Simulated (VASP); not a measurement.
# PbSe (Fm-3m) in VASP: relaxation of cell and atoms with r2SCAN

Aim: the relaxation of cell and atoms of PbSe with r2SCAN.

Everything below comes from runs of VASP 6.6.1. Logs are shortened: lines on timing, memory, paths and dates and some standing lists are left out, and cuts for length are marked.

## (1) The cell of the first run

Symmetry: Fm-3m, No. 225, cubic system. The conventional cell has a = 6.121 Å, b = 6.121 Å, c = 6.121 Å, α = 90.00°, β = 90.00°, γ = 90.00°. Pb (site symmetry m-3m) has 6 Se at 3.06 Å within 4.0 Å. Se (site symmetry m-3m) has 6 Pb at 3.06 Å within 4.0 Å.

## (2) Relaxation of cell and atoms, r2SCAN

The input, POSCAR:

```
PbSe
1.0
    0.0000000000      3.0606500000      3.0606500000
    3.0606500000      0.0000000000      3.0606500000
    3.0606500000      3.0606500000      0.0000000000
Pb Se
1 1
Direct
    0.0000000000      0.0000000000      0.0000000000
    0.5000000000      0.5000000000      0.5000000000
```

The input, INCAR.step1:

```
SYSTEM = PbSe
  ALGO = Normal
  EDIFF = 1E-5
  EDIFFG = -0.005
  ENCUT = 550
  GGA = PE
  GGA_COMPAT = .False.
  IBRION = 2
  ISIF = 3
  ISMEAR = 0
  LASPH = .True.
  LCHARG = .False.
  LREAL = .False.
  LWAVE = .True.
  NELM = 120
  NELMIN = 4
  NSW = 100
  PREC = Accurate
  SIGMA = 0.01
```

The input, INCAR.step2:

```
SYSTEM = PbSe
  ALGO = Normal
  EDIFF = 1E-7
  EDIFFG = -0.03
  ENCUT = 550
  GGA_COMPAT = .False.
  IBRION = 2
  ISIF = 3
  ISMEAR = 0
  ISTART = 1
  LASPH = .True.
  LCHARG = .False.
  LMIXTAU = .True.
  LREAL = .False.
  LWAVE = .False.
  METAGGA = R2SCAN
  NELM = 120
  NELMIN = 4
  NSW = 80
  PREC = Accurate
  SIGMA = 0.01
```

The input, KPOINTS:

```
k-points
0
Gamma
  5 5 5
  0 0 0
```

Potentials or basis: VASP PAW PBE potentials, release 64 (Pb_d, Se).

Command:

```console
> cat potpaw_PBE.64/Pb_d/POTCAR potpaw_PBE.64/Se/POTCAR > POTCAR
> cp INCAR.step1 INCAR
> mpirun -np 1 vasp_std > vasp.out
> cp INCAR.step2 INCAR
> mpirun -np 1 vasp_std > vasp.out
```

OUTCAR:

```text
SYSTEM = PbSe
   EDIFF = 1E-7
   EDIFFG = -0.03
   ENCUT = 550
   IBRION = 2
   ISIF = 3
   ISMEAR = 0
   ISTART = 1
   LASPH = .True.
   LREAL = .False.
   METAGGA = R2SCAN
   NELM = 120
   NELMIN = 4
   NSW = 80
   PREC = Accurate

 ion  position               nearest neighbor table
   1  0.000  0.000  0.000-   2 3.06   2 3.06   2 3.06   2 3.06   2 3.06   2 3.06
   2  0.500  0.500  0.500-   1 3.06   1 3.06   1 3.06   1 3.06   1 3.06   1 3.06

  LATTYP: Found a face centered cubic cell.
 ALAT       =     6.1213000000

  Lattice vectors:

 A1 = (   0.0000000000,   3.0606500000,   3.0606500000)
 A2 = (   3.0606500000,   0.0000000000,   3.0606500000)
 A3 = (   3.0606500000,   3.0606500000,   0.0000000000)

Analysis of symmetry for initial positions (statically):
=====================================================================
 Subroutine PRICEL returns:
 Original cell was already a primitive cell.

 Routine SETGRP: Setting up the symmetry group for a
 face centered cubic supercell.

 Subroutine GETGRP returns: Found 48 space group operations
 (whereof 48 operations were pure point group operations)
 out of a pool of 48 trial point group operations.

The static configuration has the point symmetry O_h .

Analysis of symmetry for dynamics (positions and initial velocities):
=====================================================================
 Subroutine PRICEL returns:
 Original cell was already a primitive cell.

 Routine SETGRP: Setting up the symmetry group for a
 face centered cubic supercell.

 Subroutine GETGRP returns: Found 48 space group operations
 (whereof 48 operations were pure point group operations)
 out of a pool of 48 trial point group operations.

The dynamic configuration has the point symmetry O_h .

 Subroutine INISYM returns: Found 48 space group operations
 (whereof 48 operations are pure point group operations),
 and found     1 'primitive' translations

----------------------------------------------------------------------------------------

                                     Primitive cell

  volume of cell :      57.3418

  direct lattice vectors                    reciprocal lattice vectors
     0.000000000  3.060650000  3.060650000    -0.163363991  0.163363991  0.163363991
     3.060650000  0.000000000  3.060650000     0.163363991 -0.163363991  0.163363991
     3.060650000  3.060650000  0.000000000     0.163363991  0.163363991 -0.163363991

  length of vectors
     4.328412740  4.328412740  4.328412740     0.282954733  0.282954733  0.282954733

  position of ions in fractional coordinates (direct lattice)
     0.000000000  0.000000000  0.000000000
     0.500000000  0.500000000  0.500000000

  ion indices of the primitive-cell ions
   primitive index   ion index
                 1           1
                 2           2

----------------------------------------------------------------------------------------

 KPOINTS: k-points

Automatic generation of k-mesh.
 Grid dimensions read from file:
 generate k-points for:    5    5    5

 Generating k-lattice:

  Cartesian coordinates                     Fractional coordinates (reciprocal lattice)
    -0.032672798  0.032672798  0.032672798     0.200000000  0.000000000  0.000000000
     0.032672798 -0.032672798  0.032672798     0.000000000  0.200000000  0.000000000
     0.032672798  0.032672798 -0.032672798     0.000000000  0.000000000  0.200000000

  Length of vectors
     0.056590947  0.056590947  0.056590947

  Shift w.r.t. Gamma in fractional coordinates (k-lattice)
     0.000000000  0.000000000  0.000000000

 Subroutine IBZKPT returns following result:
 ===========================================

 Found     10 irreducible k-points:

 Following reciprocal coordinates:
            Coordinates               Weight
  0.000000  0.000000  0.000000      1.000000
  0.200000  0.000000  0.000000      8.000000
  0.400000  0.000000  0.000000      8.000000
  0.200000  0.200000  0.000000      6.000000
  0.400000  0.200000  0.000000     24.000000
 -0.400000  0.200000  0.000000     24.000000
 -0.200000  0.200000  0.000000     12.000000
  0.400000  0.400000  0.000000      6.000000
 -0.400000  0.400000  0.000000     12.000000
 -0.400000  0.400000  0.200000     24.000000
   k-points           NKPTS =     10   k-points in BZ     NKDIM =     10   number of bands    NBANDS=     14
   number of dos      NEDOS =    301   number of ions     NIONS =      2
   total plane-waves  NPLWV =  46656
   dimension x,y,z NGX =    36 NGY =   36 NGZ =   36
   dimension x,y,z NGXF=    72 NGYF=   72 NGZF=   72
   ions per type =               1   1
   NGX,Y,Z   is equivalent  to a cutoff of  13.83, 13.83, 13.83 a.u.
   NGXF,Y,Z  is equivalent  to a cutoff of  27.65, 27.65, 27.65 a.u.
 SYSTEM =  PbSe
   PREC   = accura    normal or accurate (medium, high low for compatibility)
   ISTART =      1    job   : 0-new  1-cont  2-samecut
   ICHARG =      0    charge: 1-file 2-atom 10-const
   ISPIN  =      1    spin polarized calculation?
   LNONCOLLINEAR =      F non collinear calculations
   LSORBIT =      F    spin-orbit coupling
   LASPH  =      T    aspherical Exc in radial PAW
   ENCUT  =  550.0 eV  40.42 Ry    6.36 a.u.   8.28  8.28  8.28*2*pi/ulx,y,z
   NELM   =    120;   NELMIN=  4; NELMDL=  0     # of ELM steps
   EDIFF  = 0.1E-06   stopping-criterion for ELM
   LREAL  =      F    real-space projection
   EDIFFG = -.3E-01   stopping-criterion for IOM
   NSW    =     80    number of steps for IOM
   IBRION =      2    ionic relax: 0-MD 1-quasi-New 2-CG
   NFREE  =      1    steps in history (QN), initial steepest desc. (CG)
   ISIF   =      3    stress and relaxation
   ISYM   =      2    0-nonsym 1-usesym 2-fastsym
   POTIM  = 0.5000    time-step for ionic-motion
   TEBEG  =    0.0;   TEEND  =   0.0 temperature during run
   PSTRESS=    0.0 pullay stress
   NELECT =      20.0000    total number of electrons
   NUPDOWN=      -1.0000    fix difference up-down
   EMIN   =  10.00;   EMAX   =-10.00  energy-range for DOS
   EFERMI =   0.00;   METHOD = LEGACY
   ISMEAR =     0;   SIGMA  =   0.01  broadening in eV -4-tet -1-fermi 0-gaus
   EFERMI_NEDOS =   21; number of points for ismear=-14 and -15
   IALGO  =     38    algorithm
   IMIX   =      4    mixing-type and parameters
     AMIX     =   0.40;   BMIX     =  1.00
     AMIX_MAG =   1.60;   BMIX_MAG =  1.00
  volume/ion in A,a.u.               =      28.67       193.48
  Fermi-wavevector in a.u.,A,eV,Ry     =   1.152377  2.177676 18.068159  1.327972
  Thomas-Fermi vector in A             =   2.289028
   LORBIT       =      0    0 simple, 1 ext, 2 COOP (PROOUT), +10 PAW based schemes
   METAGGA = R2SCAN    functional components
   LHFCALC =     F    Hartree Fock is set to
   AEXX    =    0.0000 exact exchange contribution
   IVDW    =     0    specifies the selected vdW correction
   LEPSILON=     F    determine dielectric tensor
   LRPA    =     F    only Hartree local field effects (RPA)
 conjugate gradient relaxation of ions
 non-spin polarized calculation
 Gauss-broadening in eV      SIGMA  =   0.01
  energy-cutoff  :      550.00
  volume of cell :       57.34
 maximum number of plane-waves:      1694
 NGX is ok and might be reduce to    36

--------------------------------------- Ionic step        1  -------------------------------------------

 number of electron      20.0000001 magnetization

 Free energy of the ion-electron system (eV)
  ---------------------------------------------------
  ext. energy  EPLUGINS =         0.00000000
  ---------------------------------------------------
  free energy    TOTEN  =       -71.93951470 eV

  energy without entropy =      -71.93951470  energy(sigma->0) =      -71.93951470

 E-fermi :   4.6372     XC(G=0): -10.0709

 val. band max:        4.5874465022   @ k =   0.4000   0.0000   0.0000
 cond. band min:       5.9641786009   @ k =   0.4000   0.0000   0.0000
 fundamental gap:      1.3767320986
 Fermi energy:         4.6371995113

 k-point     1 :       0.0000    0.0000    0.0000
  band No.  band energies     occupation
      1     -12.5533      2.00000
      2     -12.5533      2.00000
      3     -12.5533      2.00000
      4     -12.5504      2.00000
      5     -12.5504      2.00000
      6      -9.2377      2.00000
      7      -1.4377      2.00000
      8       2.8839      2.00000
      9       2.8839      2.00000
     10       2.8839      2.00000
     11       9.9544      0.00000
     12       9.9544      0.00000
     13       9.9544      0.00000
     14      11.8729      0.00000

 k-point     2 :       0.2000    0.0000    0.0000
  band No.  band energies     occupation
      1     -12.5601      2.00000
      2     -12.5601      2.00000
      3     -12.5520      2.00000
      4     -12.5414      2.00000
      5     -12.5414      2.00000
      6      -8.9337      2.00000
      7      -2.4311      2.00000
      8       2.9945      2.00000
      9       2.9945      2.00000
     10       3.5868      2.00000
[... 196 lines left out ...]
 POSITION                                       TOTAL-FORCE (eV/Angst)
 -----------------------------------------------------------------------------------
      3.09825      3.09825      6.19651        -0.000000      0.000000      0.000000
      3.09825      3.09825      3.09825         0.000000     -0.000000     -0.000000
 -----------------------------------------------------------------------------------
    total drift:                                0.000000      0.000000      0.000000

  FREE ENERGIE OF THE ION-ELECTRON SYSTEM (eV)
  ---------------------------------------------------
  free  energy   TOTEN  =       -71.9449746699 eV

  energy  without entropy=      -71.9449746699  energy(sigma->0) =      -71.94497467

--------------------------------------- Ionic step        3  -------------------------------------------

 number of electron      20.0000003 magnetization

 Free energy of the ion-electron system (eV)
  ---------------------------------------------------
  ext. energy  EPLUGINS =         0.00000000
  ---------------------------------------------------
  free energy    TOTEN  =       -71.94604700 eV

  energy without entropy =      -71.94604700  energy(sigma->0) =      -71.94604700

 E-fermi :   4.3913     XC(G=0):  -9.9423

 val. band max:        4.2687628489   @ k =   0.4000   0.0000   0.0000
 cond. band min:       5.6769494605   @ k =   0.4000   0.0000   0.0000
 fundamental gap:      1.4081866116
 Fermi energy:         4.3913453462

 k-point     1 :       0.0000    0.0000    0.0000
  band No.  band energies     occupation
      1     -12.8336      2.00000
      2     -12.8336      2.00000
      3     -12.8336      2.00000
      4     -12.8292      2.00000
      5     -12.8292      2.00000
      6      -9.3323      2.00000
      7      -1.8055      2.00000
      8       2.6872      2.00000
      9       2.6872      2.00000
     10       2.6872      2.00000
     11       9.5730      0.00000
     12       9.5730      0.00000
     13       9.5731      0.00000
     14      11.6084      0.00000

 k-point     2 :       0.2000    0.0000    0.0000
  band No.  band energies     occupation
      1     -12.8382      2.00000
      2     -12.8382      2.00000
      3     -12.8323      2.00000
      4     -12.8225      2.00000
      5     -12.8225      2.00000
      6      -9.0427      2.00000
      7      -2.7155      2.00000
      8       2.7926      2.00000
      9       2.7926      2.00000
     10       3.3237      2.00000
[... 160 lines left out ...]
 POSITION                                       TOTAL-FORCE (eV/Angst)
 -----------------------------------------------------------------------------------
      0.00000      0.00000     -0.00000        -0.000000      0.000000      0.000000
      3.08722      3.08722      3.08722         0.000000     -0.000000     -0.000000
 -----------------------------------------------------------------------------------
    total drift:                                0.000000      0.000000      0.000000

  FREE ENERGIE OF THE ION-ELECTRON SYSTEM (eV)
  ---------------------------------------------------
  free  energy   TOTEN  =       -71.9460469963 eV

  energy  without entropy=      -71.9460469963  energy(sigma->0) =      -71.94604700

 reached required accuracy - stopping structural energy minimisation
```

It took 5.9 min on 1 thread of Intel Xeon (Emerald Rapids), shared host; peak memory 0.23 GiB.

What came out:

```
Free energy                           : -71.9460 eV
Relaxed volume                        : 29.42 Å³/atom
Relaxed cell                          : a = 4.366 Å, b = 4.366 Å, c = 4.366 Å, α = 60.00°, β = 60.00°, γ = 60.00°
Space group after relaxing (to 0.1 Å) : Fm-3m (No. 225)
Energy gained by relaxing             : 3.3 meV/atom
Ionic steps                           : 3
Pressure after relaxing               : 0.0 GPa
```

Step by step:
```
step  energy change (eV)  largest force (eV/Å)  pressure (GPa)  volume (Å³)
   1              0.0000                0.0000            1.42        57.34
   2             -0.0055                0.0000           -0.54        59.48
   3             -0.0065                0.0000            0.01        58.85
```

Final structure:
```xyz
2
Lattice="0.0000 3.0872 3.0872 3.0872 0.0000 3.0872 3.0872 3.0872 0.0000" Properties=species:S:1:pos:R:3 pbc="T T T"
Pb    0.0000    0.0000    0.0000
Se    3.0872    3.0872    3.0872
```

Levels at points of the mesh, in eV from the Fermi level:
```
           k point  band 6  band 7  band 8  band 9  band 10  band 11  band 12  band 13  band 14
(0.00, 0.00, 0.00)  -13.72   -6.20   -1.70   -1.70    -1.70     5.18     5.18     5.18     7.22
```

Caveat: this odd mesh misses L, so gap, dielectric constants and Born charges aren't listed; the PAW data sets were made with another functional, which shifts forces and pressure a little; spin-orbit coupling is left out, which moves the levels of the heavy elements.
